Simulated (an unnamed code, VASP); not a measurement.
# Cu in VASP and in the unnamed code

```
CELL_PARAMETERS angstrom
1.21846 -3.97638 0.00000
1.21846 3.97638 0.00000
0.00000 0.00000 2.47550
ATOMIC_POSITIONS crystal
Cu 0.13387 0.86613 0.25000
Cu 0.86613 0.13387 0.75000
```

Alike in both runs: task single point; functional LDA; k mesh 12 × 12 × 11; occupations gaussian, width 0.5 eV; no spin polarisation.

|  | VASP | unnamed code |
| --- | --- | --- |
| version | VASP 6.6.1 | unnamed code |
| potentials or method | VASP PAW LDA potentials, release 64 (Cu), cutoff 520 eV | plane waves, PAW |
| valence electrons in the cell | 22 | 38 |

VASP gave:

| Property | Result |
| --- | --- |
| pressure (GPa) | -6.6 |
| traceless stress, the component that is largest in VASP (GPa) | -0.34 |
| rms of the force components (eV/Å) | 0.024 |

**Question.** Which values does the unnamed code return?

**Answer.** Pressure (GPa): -7.4; traceless stress, the component that is largest in VASP (GPa): -0.39; rms of the force components (eV/Å): 0.027.

LDA's correlation is that of Perdew and Zunger in VASP and of Perdew and Wang (1992) in the unnamed code. Atom by atom the forces differ by 0.003 eV/Å (rms over components). VASP's potentials hold 22 valence electrons a cell and the unnamed code's 38, so a difference there can come from the potentials and not from the codes.
